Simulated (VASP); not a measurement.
# MnS (F-43m) in VASP: further runs

The runs below take MnS through single point, with PBE, PBEsol.

All numbers are computed with VASP 6.6.1; they aren't measurements. Logs are shortened: lines on timing, memory, paths and dates and some standing lists are left out, and cuts for length are marked.

### 1 The cell of the first run

The structure is cubic, space group F-43m (No. 216). The conventional cell has a = 5.600 Å, b = 5.600 Å, c = 5.600 Å, α = 90.00°, β = 90.00°, γ = 90.00°. Mn (site symmetry -43m) has 4 S at 2.42 Å within 3.2 Å. S (site symmetry -43m) has 4 Mn at 2.42 Å within 3.2 Å.

### 2 Single point, PBE, collinear spin, ferromagnetic start

The input, INCAR:

```
PREC = Accurate
ENCUT = 520
EDIFF = 1E-6
ISMEAR = 1
SIGMA = 0.13605693122994
LREAL = False
LASPH = True
NELM = 150
ALGO = Normal
ISIF = 2
LWAVE = False
LCHARG = True
ISPIN = 2
MAGMOM = 4.57 0.14
LORBIT = 11
LMAXMIX = 4
GGA = PE
LELF = True
LVHAR = True
NBANDS = 20
```

The input, KPOINTS:

```
Automatic mesh
0
Gamma
  1 1 1
  0 0 0.5
```

The input, POSCAR:

```
MnS
1.0
    0.0000000000      2.8000000000      2.8000000000
    2.8000000000      0.0000000000      2.8000000000
    2.8000000000      2.8000000000      0.0000000000
Mn S
1 1
Direct
    0.0000000000      0.0000000000      0.0000000000
    0.7500000000      0.7500000000      0.7500000000
```

Potentials or basis: VASP PAW PBE potentials, release 64 (Mn_pv, S).

Run with:

```
cat potpaw_PBE.64/Mn_pv/POTCAR potpaw_PBE.64/S/POTCAR > POTCAR
mpirun -np 1 vasp_std > vasp.out
```

OUTCAR:

```text
PREC = Accurate
   ENCUT = 520
   EDIFF = 1E-6
   ISMEAR = 1
   LREAL = False
   LASPH = True
   NELM = 150
   ISIF = 2
   ISPIN = 2
   LORBIT = 11
   GGA = PE

 ion  position               nearest neighbor table
   1  0.000  0.000  0.000-   2 2.42   2 2.42   2 2.42   2 2.42
   2  0.750  0.750  0.750-   1 2.42   1 2.42   1 2.42   1 2.42

  LATTYP: Found a face centered cubic cell.
 ALAT       =     5.6000000000

  Lattice vectors:

 A1 = (   0.0000000000,   2.8000000000,   2.8000000000)
 A2 = (   2.8000000000,   0.0000000000,   2.8000000000)
 A3 = (   2.8000000000,   2.8000000000,   0.0000000000)

Analysis of symmetry for initial positions (statically):
=====================================================================
 Subroutine PRICEL returns:
 Original cell was already a primitive cell.

 Routine SETGRP: Setting up the symmetry group for a
 face centered cubic supercell.

 Subroutine GETGRP returns: Found 24 space group operations
 (whereof 24 operations were pure point group operations)
 out of a pool of 48 trial point group operations.

The static configuration has the point symmetry T_d .

Analysis of symmetry for dynamics (positions and initial velocities):
=====================================================================
 Subroutine PRICEL returns:
 Original cell was already a primitive cell.

 Routine SETGRP: Setting up the symmetry group for a
 face centered cubic supercell.

 Subroutine GETGRP returns: Found 24 space group operations
 (whereof 24 operations were pure point group operations)
 out of a pool of 48 trial point group operations.

The dynamic configuration has the point symmetry T_d .

Analysis of structural, dynamic, and magnetic symmetry:
=====================================================================
 Subroutine PRICEL returns:
 Original cell was already a primitive cell.

 Routine SETGRP: Setting up the symmetry group for a
 face centered cubic supercell.

 Subroutine GETGRP returns: Found 24 space group operations
 (whereof 24 operations were pure point group operations)
 out of a pool of 48 trial point group operations.

The overall configuration has the point symmetry T_d .

 Subroutine INISYM returns: Found 24 space group operations
 (whereof 24 operations are pure point group operations),
 and found     1 'primitive' translations

----------------------------------------------------------------------------------------

                                     Primitive cell

  volume of cell :      43.9040

  direct lattice vectors                    reciprocal lattice vectors
     0.000000000  2.800000000  2.800000000    -0.178571429  0.178571429  0.178571429
     2.800000000  0.000000000  2.800000000     0.178571429 -0.178571429  0.178571429
     2.800000000  2.800000000  0.000000000     0.178571429  0.178571429 -0.178571429

  length of vectors
     3.959797975  3.959797975  3.959797975     0.309294787  0.309294787  0.309294787

  position of ions in fractional coordinates (direct lattice)
     0.000000000  0.000000000  0.000000000
     0.750000000  0.750000000  0.750000000

  ion indices of the primitive-cell ions
   primitive index   ion index
                 1           1
                 2           2

----------------------------------------------------------------------------------------

 KPOINTS: Automatic mesh

Automatic generation of k-mesh.
 Grid dimensions read from file:
 generate k-points for:    1    1    1

 Generating k-lattice:

  Cartesian coordinates                     Fractional coordinates (reciprocal lattice)
    -0.178571429  0.178571429  0.178571429     1.000000000  0.000000000  0.000000000
     0.178571429 -0.178571429  0.178571429     0.000000000  1.000000000  0.000000000
     0.178571429  0.178571429 -0.178571429     0.000000000  0.000000000  1.000000000

  Length of vectors
     0.309294787  0.309294787  0.309294787

  Shift w.r.t. Gamma in fractional coordinates (k-lattice)
     0.000000000  0.000000000  0.500000000

 Subroutine IBZKPT returns following result:
 ===========================================

 Found      1 irreducible k-points:

 Following reciprocal coordinates:
            Coordinates               Weight
  0.000000  0.000000  0.500000      4.000000
   k-points           NKPTS =      1   k-points in BZ     NKDIM =      1   number of bands    NBANDS=     20
   number of dos      NEDOS =    301   number of ions     NIONS =      2
   total plane-waves  NPLWV =  27000
   dimension x,y,z NGX =    30 NGY =   30 NGZ =   30
   dimension x,y,z NGXF=    60 NGYF=   60 NGZF=   60
   ions per type =               1   1
   NGX,Y,Z   is equivalent  to a cutoff of  12.60, 12.60, 12.60 a.u.
   NGXF,Y,Z  is equivalent  to a cutoff of  25.19, 25.19, 25.19 a.u.
 SYSTEM =  unknown system
   PREC   = accura    normal or accurate (medium, high low for compatibility)
   ISTART =      0    job   : 0-new  1-cont  2-samecut
   ICHARG =      2    charge: 1-file 2-atom 10-const
   ISPIN  =      2    spin polarized calculation?
   LNONCOLLINEAR =      F non collinear calculations
   LSORBIT =      F    spin-orbit coupling
   LASPH  =      T    aspherical Exc in radial PAW
   ENCUT  =  520.0 eV  38.22 Ry    6.18 a.u.   7.36  7.36  7.36*2*pi/ulx,y,z
   NELM   =    150;   NELMIN=  2; NELMDL= -5     # of ELM steps
   EDIFF  = 0.1E-05   stopping-criterion for ELM
   LREAL  =      F    real-space projection
   EDIFFG = 0.1E-04   stopping-criterion for IOM
   NSW    =      0    number of steps for IOM
   IBRION =     -1    ionic relax: 0-MD 1-quasi-New 2-CG
   NFREE  =      0    steps in history (QN), initial steepest desc. (CG)
   ISIF   =      2    stress and relaxation
   ISYM   =      2    0-nonsym 1-usesym 2-fastsym
   POTIM  = 0.5000    time-step for ionic-motion
   TEBEG  =    0.0;   TEEND  =   0.0 temperature during run
   PSTRESS=    0.0 pullay stress
   NELECT =      19.0000    total number of electrons
   NUPDOWN=      -1.0000    fix difference up-down
   EMIN   =  10.00;   EMAX   =-10.00  energy-range for DOS
   EFERMI =   0.00;   METHOD = LEGACY
   ISMEAR =     1;   SIGMA  =   0.14  broadening in eV -4-tet -1-fermi 0-gaus
   EFERMI_NEDOS =   21; number of points for ismear=-14 and -15
   IALGO  =     38    algorithm
   IMIX   =      4    mixing-type and parameters
     AMIX     =   0.40;   BMIX     =  1.00
     AMIX_MAG =   1.60;   BMIX_MAG =  1.00
  volume/ion in A,a.u.               =      21.95       148.14
  Fermi-wavevector in a.u.,A,eV,Ry     =   1.238297  2.340041 20.862879  1.533378
  Thomas-Fermi vector in A             =   2.372828
   LORBIT       =     11    0 simple, 1 ext, 2 COOP (PROOUT), +10 PAW based schemes
   GGA     = PE    functional components
   LHFCALC =     F    Hartree Fock is set to
   AEXX    =    0.0000 exact exchange contribution
   IVDW    =     0    specifies the selected vdW correction
   LEPSILON=     F    determine dielectric tensor
   LRPA    =     F    only Hartree local field effects (RPA)
 spin polarized calculation
 Methfessel and Paxton  Order N= 1 SIGMA  =   0.14
  energy-cutoff  :      520.00
  volume of cell :       43.90
 maximum number of plane-waves:      1170
 NGX is ok and might be reduce to    30
   NGX = 15   NGY = 15   NGZ = 15

 number of electron      18.9999987 magnetization       4.9999821

 Free energy of the ion-electron system (eV)
  ---------------------------------------------------
  ext. energy  EPLUGINS =         0.00000000
  ---------------------------------------------------
  free energy    TOTEN  =       -13.64297209 eV

  energy without entropy =      -13.65086054  energy(sigma->0) =      -13.64560157

 E-fermi :   4.0034     XC(G=0):  -9.2446

 val. band max:        3.8888582320   @ k =   0.0000   0.0000   0.5000
 cond. band min:       5.5789743775   @ k =   0.0000   0.0000   0.5000
 fundamental gap:      1.6901161455
 Fermi energy:         4.0034012949

 spin component 1

 k-point     1 :       0.0000    0.0000    0.5000
  band No.  band energies     occupation
      1     -45.9847      1.00000
      2     -45.9819      1.00000
      3     -45.9819      1.00000
      4      -8.5993      1.00000
      5      -1.1419      1.00000
      6       0.0102      1.00000
[... 12 lines left out ...]
     19      16.5138      0.00000
     20      18.5311      0.00000
 Fermi energy:         4.0034012949

 spin component 2

 k-point     1 :       0.0000    0.0000    0.5000
  band No.  band energies     occupation
      1     -41.4343      1.00000
      2     -41.4302      1.00000
      3     -41.4302      1.00000
      4      -8.1858      1.00000
      5      -0.4852      1.00000
      6       1.4914      1.00000
[... 12 lines left out ...]
     19      17.2193      0.00000
     20      19.2628      0.00000

------------------------ aborting loop because EDIFF is reached ----------------------------------------

  FORCE on cell =-STRESS in cart. coord.  units (eV):
  Direction    XX          YY          ZZ          XY          YZ          ZX
  --------------------------------------------------------------------------------------
  -------------------------------------------------------------------------------------
  Total        0.8053290      0.8053290      0.8053290      0.0000000      0.0000000     -0.0000000
  in kB       29.3886617     29.3886617     29.3886617      0.0000000      0.0000000     -0.0000000
  external PRESSURE =      29.3886617 kB  Pullay stress =       0.0000000 kB

 VOLUME and BASIS-vectors are now :
 -----------------------------------------------------------------------------
  energy-cutoff  :      520.00
  volume of cell :       43.90
      direct lattice vectors                 reciprocal lattice vectors
     0.000000000  2.800000000  2.800000000    -0.178571429  0.178571429  0.178571429
     2.800000000  0.000000000  2.800000000     0.178571429 -0.178571429  0.178571429
     2.800000000  2.800000000  0.000000000     0.178571429  0.178571429 -0.178571429

 POSITION                                       TOTAL-FORCE (eV/Angst)
 -----------------------------------------------------------------------------------
      0.00000      0.00000      0.00000        -0.000000     -0.000000     -0.000000
      4.20000      4.20000      4.20000         0.000000      0.000000      0.000000
 -----------------------------------------------------------------------------------
    total drift:                                0.000000      0.000000      0.000000

  FREE ENERGIE OF THE ION-ELECTRON SYSTEM (eV)
  ---------------------------------------------------
  free  energy   TOTEN  =       -13.6429720909 eV

  energy  without entropy=      -13.6508605430  energy(sigma->0) =      -13.64560157

 total charge

# of ion       s       p       d       tot
------------------------------------------
    1        0.222   6.212   4.957  11.391
    2        1.286   2.515   0.000   3.801
--------------------------------------------------
tot          1.508   8.727   4.957  15.192

 magnetization (x)

# of ion       s       p       d       tot
------------------------------------------
    1        0.033   0.074   4.185   4.292
    2        0.003   0.198   0.000   0.200
--------------------------------------------------
tot          0.036   0.272   4.185   4.493
```

Wall time 7.5 s (1 thread of AMD EPYC 9R45 (Zen 5), shared host); peak memory 0.14 GiB.

Results:

- Free energy: -13.6430 eV
- Pressure: 2.9 GPa
- Band gap on the k mesh: 1.69 eV
- Net moment: 5.00 μB per cell
- Site moments: Mn +4.29; S +0.20 μB
- Valence electrons inside the program's atomic spheres: Mn 11.39; S 3.80

Caveat: the k points lie up to 1.94 Å⁻¹ apart; a cell with one magnetic atom can't hold antiferromagnetic order, which such compounds often take. A k mesh can miss the band edges.

### 3 Single point, PBE, collinear spin, ferromagnetic start

The input, INCAR:

```
SYSTEM = MnS
ALGO = Normal
EDIFF = 1E-6
ENCUT = 520
GGA = PE
ISIF = 2
ISMEAR = 0
ISPIN = 2
ISYM = 0
LASPH = .TRUE.
LCHARG = .FALSE.
LMAXMIX = 4
LORBIT = 11
LREAL = .FALSE.
LWAVE = .FALSE.
MAGMOM = 4.57 0.14
NBANDS = 20
NELM = 150
PREC = Accurate
SIGMA = 0.1
```

The input, KPOINTS:

```
k-points
0
G
  1 1 2
  0 0 0
```

POSCAR is that of step 2.

Potentials or basis: VASP PAW PBE potentials, release 64 (Mn_pv, S).

Run with:

```
cat potpaw_PBE.64/Mn_pv/POTCAR potpaw_PBE.64/S/POTCAR > POTCAR
mpirun -np 1 vasp_std > vasp.out
```

It took 11 s on 1 thread of AMD EPYC 9R45 (Zen 5), shared host; peak memory 0.15 GiB.

Results (log left out):

```
Free energy                                           : -10.8923 eV
Pressure                                              : -11.7 GPa
Net moment                                            : 2.00 μB per cell
Site moments                                          : Mn +1.84; S -0.01 μB
Valence electrons inside the program's atomic spheres : Mn 11.60; S 3.69
```

Stress tensor (GPa, compression positive):
```
-11.73  -3.77   3.77
 -3.77 -11.72   3.78
  3.77   3.78 -11.72
```

Levels at points of the mesh, in eV from the Fermi level:
Spin up:
| k point | band 8 | band 9 | band 10 | band 11 | band 12 | band 13 |
| --- | --- | --- | --- | --- | --- | --- |
| (0.00, 0.00, 0.00) | -1.81 | -1.81 | 0.56 | 0.62 | 0.62 | 1.05 |
| (0.00, 0.00, 0.50) | -1.69 | -1.69 | -1.16 | -0.36 | -0.36 | 2.71 |
Spin down:
| k point | band 6 | band 7 | band 8 | band 9 | band 10 | band 11 |
| --- | --- | --- | --- | --- | --- | --- |
| (0.00, 0.00, 0.00) | -4.31 | -4.31 | -0.14 | -0.14 | 0.93 | 1.83 |
| (0.00, 0.00, 0.50) | -4.30 | -4.30 | -0.22 | 0.14 | 0.14 | 1.15 |

Caveat: the k points lie up to 1.94 Å⁻¹ apart; a cell with one magnetic atom can't hold antiferromagnetic order, which such compounds often take; semilocal functionals often make such compounds metallic where correlation or magnetic order opens a gap, which also shifts bond lengths.

### 4 Single point, PBEsol

The input, INCAR:

```
SYSTEM = MnS
ALGO = Normal
EDIFF = 1E-6
ENCUT = 520
GGA = PS
ISIF = 2
ISMEAR = -1
LASPH = .True.
LCHARG = .False.
LREAL = .False.
LWAVE = .False.
NBANDS = 16
NELECT = 19.1
NELM = 100
PREC = Accurate
SIGMA = 0.1
```

The input, KPOINTS:

```
k-points
0
Gamma
  4 4 4
  0 0 0
```

POSCAR is that of step 3.

Run with:

```
cat potpaw_PBE.64/Mn_pv/POTCAR potpaw_PBE.64/S/POTCAR > POTCAR
mpirun -np 1 vasp_std > vasp.out
```

Run time: 7.2 s. Hardware: 1 thread of AMD EPYC 9R45 (Zen 5), shared host; peak memory 0.13 GiB.

The run converged. Its results:

```yaml
Free_energy: -12.9327 eV
```

Levels at points of the mesh, in eV from the Fermi level:
```
           k point  band 7  band 8  band 9  band 10  band 11  band 12
(0.00, 0.00, 0.00)   -3.58   -0.40   -0.40     1.69     1.97     1.97
(0.50, 0.00, 0.00)   -3.45   -0.29   -0.29    -0.26     1.03     1.03
(0.50, 0.50, 0.00)   -3.41   -0.86   -0.20    -0.08     0.13     0.13
```

Caveat: the k points lie up to 0.49 Å⁻¹ apart; the cell carries a net charge on a neutralising background, which shifts energy and pressure; the cell is charged against a uniform background, so pressure and absolute levels hang on convention; the PAW data sets were made with another functional, which shifts forces and pressure a little; the run has no spin polarisation; semilocal functionals often make such compounds metallic where correlation or magnetic order opens a gap, which also shifts bond lengths. Spin polarisation is off, so any magnetic state and its effect on volume and gap are missing.

### 5 Single point, PBE, collinear spin, ferromagnetic start

The input, INCAR:

```
SYSTEM = MnS
PREC     = Accurate       ! precision mode
ENCUT    = 520            ! plane-wave cutoff, eV
EDIFF    = 1E-6           ! SCF threshold, eV
ISMEAR   = 0              ! smearing method
SIGMA    = 0.1            ! smearing width, eV
LREAL    = .FALSE.        ! projectors in reciprocal space
LASPH    = .TRUE.         ! aspherical terms in the spheres
NELM     = 150            ! most SCF steps
ALGO     = Normal         ! electronic algorithm
ISIF     = 2              ! what is computed and relaxed
LWAVE    = .FALSE.        ! write WAVECAR
LCHARG   = .FALSE.        ! write CHGCAR
ISPIN    = 2              ! spin polarisation
MAGMOM   = 4.57 0.14      ! initial moments
LORBIT   = 11             ! projections on sites
LMAXMIX  = 4              ! l up to which the mixer works
GGA      = PE             ! functional
NBANDS   = 20             ! bands
ISYM     = 0
```

The input, KPOINTS:

```
regular mesh
0
G
  4 1 1
  0 0 0
```

POSCAR is that of step 4.

Run with:

```
cat potpaw_PBE.64/Mn_pv/POTCAR potpaw_PBE.64/S/POTCAR > POTCAR
mpirun -np 1 vasp_std > vasp.out
```

Wall time 9.4 s (1 thread of AMD EPYC 9R45 (Zen 5), shared host); peak memory 0.15 GiB.

It converged, with:

- Free energy: -11.0258 eV
- Pressure: 11.6 GPa
- Band gap on the k mesh: 0.36 eV, direct
- Net moment: 5.00 μB per cell
- Site moments: Mn +4.15; S +0.35 μB
- Valence electrons inside the program's atomic spheres: Mn 11.46; S 3.87

Stress tensor (GPa, compression positive):
```
11.60  1.73  1.73
 1.73 11.60 -1.73
 1.73 -1.73 11.60
```

Levels at points of the mesh, in eV from the valence-band top:
Spin up:
```
           k point  band 9  band 10  band 11  band 12  band 13  band 14  band 15  band 16
(0.00, 0.00, 0.00)   -3.27    -0.10     0.00     0.00     0.36     5.15     5.22     5.22
(0.50, 0.00, 0.00)   -3.21    -3.06    -1.05    -1.05     2.40     5.70     5.70     6.24
```
Spin down:
| k point | band 3 | band 4 | band 5 | band 6 | band 7 | band 8 | band 9 | band 10 | band 11 | band 12 |
| --- | --- | --- | --- | --- | --- | --- | --- | --- | --- | --- |
| (0.00, 0.00, 0.00) | -46.13 | -13.91 | -3.76 | -3.64 | -3.64 | 0.61 | 0.61 | 1.28 | 2.77 | 2.92 |
| (0.50, 0.00, 0.00) | -46.13 | -13.21 | -5.78 | -3.57 | -3.57 | 0.56 | 0.76 | 0.76 | 1.84 | 1.84 |

Caveat: the k points lie up to 1.94 Å⁻¹ apart; a cell with one magnetic atom can't hold antiferromagnetic order, which such compounds often take. A k mesh can miss the band edges.

(Part 1 of 2 ends here.)
